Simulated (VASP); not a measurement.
# ReRhO: single point with PBE

The system is ReRhO.

```
Re Rh O
1.0
     3.98032    0.00000    0.00000
    -1.99016    3.44706    0.00000
     0.00000    0.00000    2.68864
Re Rh O
1 1 1
Direct
  0.33333 0.66667 0.50000
  0.66667 0.33333 0.00000
  0.00000 0.00000 0.00000
```

```
Program                : VASP 6.6.1
Task                   : single point
Functional             : PBE
Potentials or basis    : VASP PAW PBE potentials, release 64 (Re, Rh_pv, O)
Cutoff                 : 600 eV
k mesh                 : 12 × 12 × 18
Occupations            : gaussian, width 0.1 eV
Spin                   : no spin polarisation
Dipole correction      : no
Further INCAR settings : ALGO = Normal; EDIFF = 1e-06; NBANDS = 21
```

- Pressure: -0.3 GPa
- Band gap on the k mesh: zero (bands 14 and 15 overlap by 1.45 eV)

Stress tensor (GPa, compression positive):
```
-0.34  0.00  0.00
 0.00 -0.34  0.00
 0.00  0.00 -0.17
```

Levels at points of the mesh, in eV from the Fermi level:
| k point | band 11 | band 12 | band 13 | band 14 | band 15 | band 16 | band 17 | band 18 |
| --- | --- | --- | --- | --- | --- | --- | --- | --- |
| (0.00, 0.00, 0.00) | -2.36 | -2.36 | -2.03 | -1.58 | 0.92 | 0.92 | 1.41 | 1.41 |
| (0.50, 0.00, 0.00) | -2.95 | -2.66 | -0.94 | -0.49 | -0.30 | 0.76 | 1.15 | 1.87 |
| (0.00, 0.00, 0.50) | -1.97 | -1.72 | 0.16 | 0.72 | 0.72 | 1.18 | 1.18 | 3.64 |
| (0.50, 0.00, 0.50) | -3.27 | -2.05 | -1.67 | -0.02 | 0.44 | 1.39 | 1.56 | 5.11 |

Run time: 90 s on 1 thread of Intel(R) Xeon(R) Processor (Emerald Rapids) (shared host), peak memory 0.33 GiB.

Caveat: spin-orbit coupling is left out, which moves the levels of the heavy elements.
